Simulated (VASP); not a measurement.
# La2SnO5 (I4mm) in VASP: single point with PBE

Aim: the single point of La2SnO5 with PBE.

All numbers are computed with VASP 6.6.1; they aren't measurements. Logs are shortened: lines on timing, memory, paths and dates and some standing lists are left out, and cuts for length are marked.

## Step 1: The cell of the first run

It takes space group I4mm (No. 107, tetragonal). Conventional cell: a = 3.957 Å, b = 3.957 Å, c = 16.520 Å, α = 90.00°, β = 90.00°, γ = 90.00°. Within 3.1 Å of La (site symmetry 4mm) lie 8 O at 2.38 to 2.67 Å. La (site symmetry 4mm) has 8 O at 2.35 to 3.05 Å within 3.1 Å. Sn (site symmetry 4mm) has 5 O at 1.95 to 2.11 Å within 2.6 Å. O (site symmetry 4mm) has 1 Sn at 1.95 Å within 2.6 Å. O (site symmetry 2mm) has 2 Sn at 2.11 Å and 2 La at 2.67 Å and 4 O at 2.80 Å within 2.8 Å. Within 3.1 Å of O (site symmetry 2mm) lie 4 La at 2.35 to 2.38 Å and 4 O at 2.80 Å.

## Step 2: Single point, PBE

Contents of INCAR:

```
ALGO = Normal
EDIFF = 1E-6
ENCUT = 520
GGA = PE
ISIF = 2
ISMEAR = 0
LASPH = True
LCHARG = False
LREAL = False
LWAVE = False
NBANDS = 43
NELM = 100
PREC = Accurate
SIGMA = 0.15
```

Contents of KPOINTS:

```
k-points
0
Gamma
  4 4 4
```

Contents of POSCAR:

```
La2SnO5
1.0
   -1.9783318466      1.9783318466      8.2601200016
    1.9783318466     -1.9783318466      8.2601200016
    1.9783318466      1.9783318466     -8.2601200016
La Sn O
2 1 5
Direct
    0.3562360131      0.3562360131      0.0000000000
    0.6996439687      0.6996439687      0.0000000000
    0.0085378457      0.0085378457      0.0000000000
    0.1266391776      0.1266391776      0.0000000000
   -0.0355509950      0.4644490050      0.5000000000
    0.4644490050     -0.0355509950      0.5000000000
    0.2765224925      0.7765224925      0.5000000000
    0.7765224925      0.2765224925      0.5000000000
```

Potentials or basis: VASP PAW PBE potentials, release 64 (La, Sn_d, O).

The run is started by

```bash
cat potpaw_PBE.64/La/POTCAR potpaw_PBE.64/Sn_d/POTCAR potpaw_PBE.64/O/POTCAR > POTCAR
mpirun -np 1 vasp_std > vasp.out
```

OUTCAR:

```text
EDIFF = 1E-6
   ENCUT = 520
   GGA = PE
   ISIF = 2
   ISMEAR = 0
   LASPH = True
   LREAL = False
   NELM = 100
   PREC = Accurate

 ion  position               nearest neighbor table
   1  0.356  0.356  0.000-   7 2.38   8 2.38   7 2.38   8 2.38   5 2.67   6 2.67   5 2.67   6 2.67

   2  0.700  0.700  0.000-   7 2.35   8 2.35   7 2.35   8 2.35
   3  0.009  0.009  0.000-   4 1.95   5 2.11   6 2.11   5 2.11   6 2.11
   4  0.127  0.127  0.000-   3 1.95
   5  0.964  0.464  0.500-   3 2.11   3 2.11   1 2.67   1 2.67
   6  0.464  0.964  0.500-   3 2.11   3 2.11   1 2.67   1 2.67
   7  0.277  0.777  0.500-   2 2.35   2 2.35   1 2.38   1 2.38
   8  0.777  0.277  0.500-   2 2.35   2 2.35   1 2.38   1 2.38

  LATTYP: Found a body centered tetragonal cell.
 ALAT       =     3.9566636932
 C/A-ratio  =     4.1752954722

  Lattice vectors:

 A1 = (  -1.9783318466,   1.9783318466,   8.2601200016)
 A2 = (   1.9783318466,  -1.9783318466,   8.2601200016)
 A3 = (   1.9783318466,   1.9783318466,  -8.2601200016)

Analysis of symmetry for initial positions (statically):
=====================================================================
 Subroutine PRICEL returns:
 Original cell was already a primitive cell.

 Routine SETGRP: Setting up the symmetry group for a
 body centered tetragonal supercell.

 Subroutine GETGRP returns: Found  8 space group operations
 (whereof  8 operations were pure point group operations)
 out of a pool of 16 trial point group operations.

The static configuration has the point symmetry C_4v.

Analysis of symmetry for dynamics (positions and initial velocities):
=====================================================================
 Subroutine PRICEL returns:
 Original cell was already a primitive cell.

 Routine SETGRP: Setting up the symmetry group for a
 body centered tetragonal supercell.

 Subroutine GETGRP returns: Found  8 space group operations
 (whereof  8 operations were pure point group operations)
 out of a pool of 16 trial point group operations.

The dynamic configuration has the point symmetry C_4v.

 Subroutine INISYM returns: Found  8 space group operations
 (whereof  8 operations are pure point group operations),
 and found     1 'primitive' translations

----------------------------------------------------------------------------------------

                                     Primitive cell

  volume of cell :     129.3137

  direct lattice vectors                    reciprocal lattice vectors
    -1.978331847  1.978331847  8.260120002     0.000000000  0.252738185  0.060531808
     1.978331847 -1.978331847  8.260120002     0.252738185  0.000000000  0.060531808
     1.978331847  1.978331847 -8.260120002     0.252738185  0.252738185  0.000000000

  length of vectors
     8.721076552  8.721076552  8.721076552     0.259885917  0.259885917  0.357425769

  position of ions in fractional coordinates (direct lattice)
     0.356236013  0.356236013  0.000000000
     0.699643969  0.699643969  0.000000000
     0.008537846  0.008537846  0.000000000
     0.126639178  0.126639178  0.000000000
     0.964449005  0.464449005  0.500000000
     0.464449005  0.964449005  0.500000000
     0.276522492  0.776522492  0.500000000
     0.776522492  0.276522492  0.500000000

  ion indices of the primitive-cell ions
   primitive index   ion index
                 1           1
                 2           2
                 3           3
                 4           4
                 5           5
                 6           6
                 7           7
                 8           8

----------------------------------------------------------------------------------------

 KPOINTS: k-points

Automatic generation of k-mesh.
 Grid dimensions read from file:
 generate k-points for:    4    4    4

 Generating k-lattice:

  Cartesian coordinates                     Fractional coordinates (reciprocal lattice)
     0.000000000  0.063184546  0.015132952     0.250000000  0.000000000  0.000000000
     0.063184546  0.000000000  0.015132952     0.000000000  0.250000000  0.000000000
     0.063184546  0.063184546  0.000000000     0.000000000  0.000000000  0.250000000

  Length of vectors
     0.064971479  0.064971479  0.089356442

  Shift w.r.t. Gamma in fractional coordinates (k-lattice)
     0.000000000  0.000000000  0.000000000

 Subroutine IBZKPT returns following result:
 ===========================================

 Found     13 irreducible k-points:

 Following reciprocal coordinates:
            Coordinates               Weight
  0.000000  0.000000  0.000000      1.000000
  0.250000  0.000000 -0.000000      8.000000
  0.500000  0.000000 -0.000000      4.000000
  0.250000  0.250000 -0.000000      8.000000
  0.500000  0.250000  0.000000     16.000000
 -0.250000  0.250000  0.000000      4.000000
  0.500000  0.500000 -0.000000      2.000000
  0.250000  0.250000  0.250000      2.000000
 -0.250000  0.250000  0.250000      4.000000
  0.500000  0.500000  0.250000      4.000000
 -0.250000  0.500000  0.250000      8.000000
 -0.250000 -0.250000  0.250000      2.000000
  0.500000  0.500000  0.500000      1.000000
   k-points           NKPTS =     13   k-points in BZ     NKDIM =     13   number of bands    NBANDS=     43
   number of dos      NEDOS =    301   number of ions     NIONS =      8
   total plane-waves  NPLWV = 343000
   dimension x,y,z NGX =    70 NGY =   70 NGZ =   70
   dimension x,y,z NGXF=   140 NGYF=  140 NGZF=  140
   ions per type =               2   1   5
   NGX,Y,Z   is equivalent  to a cutoff of  13.34, 13.34, 13.34 a.u.
   NGXF,Y,Z  is equivalent  to a cutoff of  26.69, 26.69, 26.69 a.u.
 SYSTEM =  unknown system
   PREC   = accura    normal or accurate (medium, high low for compatibility)
   ISTART =      0    job   : 0-new  1-cont  2-samecut
   ICHARG =      2    charge: 1-file 2-atom 10-const
   ISPIN  =      1    spin polarized calculation?
   LNONCOLLINEAR =      F non collinear calculations
   LSORBIT =      F    spin-orbit coupling
   LASPH  =      T    aspherical Exc in radial PAW
   ENCUT  =  520.0 eV  38.22 Ry    6.18 a.u.  16.22 16.22 16.22*2*pi/ulx,y,z
   NELM   =    100;   NELMIN=  2; NELMDL= -5     # of ELM steps
   EDIFF  = 0.1E-05   stopping-criterion for ELM
   LREAL  =      F    real-space projection
   EDIFFG = 0.1E-04   stopping-criterion for IOM
   NSW    =      0    number of steps for IOM
   IBRION =     -1    ionic relax: 0-MD 1-quasi-New 2-CG
   NFREE  =      0    steps in history (QN), initial steepest desc. (CG)
   ISIF   =      2    stress and relaxation
   ISYM   =      2    0-nonsym 1-usesym 2-fastsym
   POTIM  = 0.5000    time-step for ionic-motion
   TEBEG  =    0.0;   TEEND  =   0.0 temperature during run
   PSTRESS=    0.0 pullay stress
   NELECT =      66.0000    total number of electrons
   NUPDOWN=      -1.0000    fix difference up-down
   EMIN   =  10.00;   EMAX   =-10.00  energy-range for DOS
   EFERMI =   0.00;   METHOD = LEGACY
   ISMEAR =     0;   SIGMA  =   0.15  broadening in eV -4-tet -1-fermi 0-gaus
   EFERMI_NEDOS =   21; number of points for ismear=-14 and -15
   IALGO  =     38    algorithm
   IMIX   =      4    mixing-type and parameters
     AMIX     =   0.40;   BMIX     =  1.00
     AMIX_MAG =   1.60;   BMIX_MAG =  1.00
  volume/ion in A,a.u.               =      16.16       109.08
  Fermi-wavevector in a.u.,A,eV,Ry     =   1.308302  2.472332 23.288460  1.711654
  Thomas-Fermi vector in A             =   2.438978
   LORBIT       =      0    0 simple, 1 ext, 2 COOP (PROOUT), +10 PAW based schemes
   GGA     = PE    functional components
   LHFCALC =     F    Hartree Fock is set to
   AEXX    =    0.0000 exact exchange contribution
   IVDW    =     0    specifies the selected vdW correction
   LEPSILON=     F    determine dielectric tensor
   LRPA    =     F    only Hartree local field effects (RPA)
 non-spin polarized calculation
 Gauss-broadening in eV      SIGMA  =   0.15
  energy-cutoff  :      520.00
  volume of cell :      129.31
 maximum number of plane-waves:      3519
 NGX is ok and might be reduce to    70
   NGX = 33   NGY = 33   NGZ = 33

 number of electron      65.9999999 magnetization

 Free energy of the ion-electron system (eV)
  ---------------------------------------------------
  ext. energy  EPLUGINS =         0.00000000
  ---------------------------------------------------
  free energy    TOTEN  =       -60.16109820 eV

  energy without entropy =      -60.16108619  energy(sigma->0) =      -60.16109220

 E-fermi :   5.5849     XC(G=0): -10.1379

 val. band max:        5.1594985371   @ k =  -0.2500   0.2500   0.0000
 cond. band min:       5.9362745817   @ k =   0.0000   0.0000   0.0000
 fundamental gap:      0.7767760446
 Fermi energy:         5.5849128113

 k-point     1 :       0.0000    0.0000    0.0000
  band No.  band energies     occupation
      1     -24.8383      2.00000
      2     -24.1991      2.00000
      3     -15.6536      2.00000
      4     -15.6176      2.00000
      5     -15.1953      2.00000
      6     -15.1953      2.00000
[... 35 lines left out ...]
     42      10.3684      0.00000
     43      10.5546      0.00000

 k-point     2 :       0.2500    0.0000   -0.0000
  band No.  band energies     occupation
      1     -24.8009      2.00000
      2     -24.1746      2.00000
      3     -15.6281      2.00000
      4     -15.5480      2.00000
      5     -15.2408      2.00000
      6     -15.1943      2.00000
[... 35 lines left out ...]
     42      10.3549      0.00000
     43      10.5499      0.00000

 k-point     3 :       0.5000    0.0000   -0.0000
  band No.  band energies     occupation
      1     -24.7627      2.00000
      2     -24.1501      2.00000
      3     -15.6256      2.00000
      4     -15.4168      2.00000
      5     -15.3247      2.00000
      6     -15.1932      2.00000
[... 35 lines left out ...]
     42      10.3363      0.00000
     43      10.6189      0.00000

 k-point     4 :       0.2500    0.2500   -0.0000
  band No.  band energies     occupation
      1     -24.7677      2.00000
      2     -24.1460      2.00000
      3     -15.5740      2.00000
      4     -15.5048      2.00000
      5     -15.2581      2.00000
      6     -15.2097      2.00000
[... 357 lines left out ...]
     42      10.3704      0.00000
     43      10.7758      0.00000

 k-point    12 :      -0.2500   -0.2500    0.2500
  band No.  band energies     occupation
      1     -24.8382      2.00000
      2     -24.1992      2.00000
      3     -15.6536      2.00000
      4     -15.6177      2.00000
      5     -15.1953      2.00000
      6     -15.1953      2.00000
[... 35 lines left out ...]
     42      10.3652      0.00000
     43      10.6113      0.00000

 k-point    13 :       0.5000    0.5000    0.5000
  band No.  band energies     occupation
      1     -24.8382      2.00000
      2     -24.1992      2.00000
      3     -15.6536      2.00000
      4     -15.6177      2.00000
      5     -15.1953      2.00000
      6     -15.1953      2.00000
[... 35 lines left out ...]
     42      10.3620      0.00000
     43      10.7406      0.00000

------------------------ aborting loop because EDIFF is reached ----------------------------------------

  FORCE on cell =-STRESS in cart. coord.  units (eV):
  Direction    XX          YY          ZZ          XY          YZ          ZX
  --------------------------------------------------------------------------------------
  -------------------------------------------------------------------------------------
  Total       -0.0896128     -0.0896128      0.2287983      0.0000000     -0.0000000      0.0000000
  in kB       -1.1102888     -1.1102888      2.8347763      0.0000000     -0.0000000      0.0000000
  external PRESSURE =       0.2047329 kB  Pullay stress =       0.0000000 kB

 VOLUME and BASIS-vectors are now :
 -----------------------------------------------------------------------------
  energy-cutoff  :      520.00
  volume of cell :      129.31
      direct lattice vectors                 reciprocal lattice vectors
    -1.978331847  1.978331847  8.260120002     0.000000000  0.252738185  0.060531808
     1.978331847 -1.978331847  8.260120002     0.252738185  0.000000000  0.060531808
     1.978331847  1.978331847 -8.260120002     0.252738185  0.252738185  0.000000000

 POSITION                                       TOTAL-FORCE (eV/Angst)
 -----------------------------------------------------------------------------------
      0.00000      0.00000      5.88510         0.000000      0.000000     -0.031234
      0.00000      0.00000     11.55829        -0.000000     -0.000000      0.054711
      0.00000      0.00000      0.14105         0.000000      0.000000     -0.069749
      0.00000      0.00000      2.09211        -0.000000     -0.000000      0.120669
      0.00000      1.97833      7.67281        -0.000000      0.000000     -0.033314
      1.97833      0.00000      7.67281         0.000000     -0.000000     -0.033314
      1.97833      0.00000      4.56822         0.000000     -0.000000     -0.003885
      0.00000      1.97833      4.56822        -0.000000      0.000000     -0.003885
 -----------------------------------------------------------------------------------
    total drift:                               -0.000000     -0.000000     -0.000690

  FREE ENERGIE OF THE ION-ELECTRON SYSTEM (eV)
  ---------------------------------------------------
  free  energy   TOTEN  =       -60.1610982008 eV

  energy  without entropy=      -60.1610861905  energy(sigma->0) =      -60.16109220
```

It took 15 min on 1 thread of AMD EPYC 7R43 (Zen 3), shared host; peak memory 0.66 GiB.

Results:

* Free energy: -60.1611 eV
* Pressure: 0.0 GPa
* Largest force: 0.121 eV/Å
* Band gap on the k mesh: 0.78 eV, indirect (least direct gap 0.95 eV)

Forces in eV/Å, atoms in the order of the input:
```
La   0.000  0.000 -0.031
La   0.000  0.000  0.055
Sn   0.000  0.000 -0.070
O    0.000  0.000  0.121
O    0.000  0.000 -0.033
O    0.000  0.000 -0.033
O    0.000  0.000 -0.004
O    0.000  0.000 -0.004
```

Levels at points of the mesh, in eV from the valence-band top:
```tsv
k point	band 30	band 31	band 32	band 33	band 34	band 35	band 36	band 37
(0.00, 0.00, 0.00)	-0.82	-0.82	-0.18	-0.18	0.78	4.36	4.47	4.85
(0.50, 0.00, 0.00)	-1.21	-0.71	-0.45	-0.38	3.87	4.56	4.76	4.85
(0.50, 0.50, 0.00)	-0.51	-0.51	-0.40	-0.09	3.83	4.76	4.92	4.92
(0.50, 0.50, 0.50)	-0.73	-0.73	-0.13	-0.13	1.10	4.21	4.42	4.82
```

Caveat: the k points lie up to 0.56 Å⁻¹ apart; spin-orbit coupling is left out, which moves the levels of the heavy elements. Expect the measured gap to be larger: semilocal functionals such as PBE lack the derivative discontinuity.
